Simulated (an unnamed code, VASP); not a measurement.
One calculation of Ni, two programs

The input INCAR:

```
PREC     = Accurate       # precision mode
ENCUT    = 520            # plane-wave cutoff, eV
EDIFF    = 1E-6           # SCF threshold, eV
ISMEAR   = -1             # smearing method
SIGMA    = 0.1            # smearing width, eV
LREAL    = False          # projectors in reciprocal space
LASPH    = True           # aspherical terms in the spheres
NELM     = 150            # most SCF steps
ALGO     = Normal         # electronic algorithm
ISIF     = 2              # what is computed and relaxed
LWAVE    = False          # write WAVECAR
LCHARG   = False          # write CHGCAR
ISPIN    = 2              # spin polarisation
MAGMOM   = 1 1 1 1 1      # initial moments
LORBIT   = 11             # projections on sites
LMAXMIX  = 4              # l up to which the mixer works
LDIPOL   = True         
IDIPOL   = 3            
DIPOL    = 0.5 0.5 0.500
NBANDS   = 37             # bands
```

File KPOINTS:

```
regular mesh
0
Gamma
  15 15 1
```

The input POSCAR:

```
Ni
1.0
    2.4218354248      0.0000000000      0.0000000000
   -1.2109177124      2.0973710016      0.0000000000
    0.0000000000      0.0000000000     23.9097000000
Ni
5
Direct
    0.3333333333      0.1666666667      0.3356576588
    0.6666666667      0.8333333333      0.4173027864
    1.0000000000      0.5000000000      0.4999999839
    0.3333333333      0.1666666667      0.5826972066
    0.6666666667      0.8333333333      0.6643423639
```

Input for the unnamed code:

```yaml
crystal:
  lattice:
    - [2.4218354248, 0.0, 0.0]
    - [-1.2109177124, 2.0973710016, 0.0]
    - [0.0, 0.0, 23.9097]
  atoms:
    - { symbol: Ni, position: [0.3333333333, 0.1666666667, 0.3356576588], spin: 1.0 }
    - { symbol: Ni, position: [0.6666666667, 0.8333333333, 0.4173027864], spin: 1.0 }
    - { symbol: Ni, position: [1.0, 0.5, 0.4999999839], spin: 1.0 }
    - { symbol: Ni, position: [0.3333333333, 0.1666666667, 0.5826972066], spin: 1.0 }
    - { symbol: Ni, position: [0.6666666667, 0.8333333333, 0.6643423639], spin: 1.0 }
  periodic: [true, true, false]
magnetization:
  spin_polarized: true
kpoints:
  mp_grid: { grid: [15, 15, 1] }
scf:
  occupations: { method: fermi_dirac, width: 0.1 }
hamiltonian:
  xc: lda
  pseudopotentials: { kind: all_electron, lapw: { basis_error: 0.001 } }
output:
  forces: true
  stress: true
  eigenvalues: true
```

Alike in both runs: task single point; functional LDA; k mesh 15 × 15 × 1; occupations fermi-dirac, width 0.1 eV; collinear spin.

```csv
,VASP,unnamed code
version,VASP 6.6.1,unnamed code
potentials or method,"VASP PAW LDA potentials, release 64 (Ni), cutoff 520 eV","all-electron LAPW, scalar-relativistic"
```

The unnamed code gave:

```
rms of the force components (eV/Å)                            : 0.003
net moment per atom (μB)                                      : 0.62
size of the moment on the site where the two differ most (μB) : 0.65
```

Estimate VASP's values.

rms of the force components (eV/Å): 0.003; net moment per atom (μB): 0.60; size of the moment on the site where the two differ most (μB): 0.60.

LDA's correlation is that of Perdew and Zunger in VASP and of Perdew and Wang (1992) in the unnamed code. Site moments also hang on the region over which each program counts them. Atom by atom the forces differ by 0.001 eV/Å (rms over components). The unnamed code ran all-electron here, and VASP with PAW potentials. The unnamed code's warnings: slab cell height set.

Run times:

- unnamed code: 126 s of wall time on 3 threads of an Arm Neoverse V2, started by `dft run input.yaml --threads 3 --pin off --max-ram 9216MiB --backend cpu --events-out ev --progress --plain --runs-dir out`.

Each run was timed once on a shared host, so it is rough. A time includes anything else that the run computed. The unnamed code was a development build. These times show the scale of the cost.
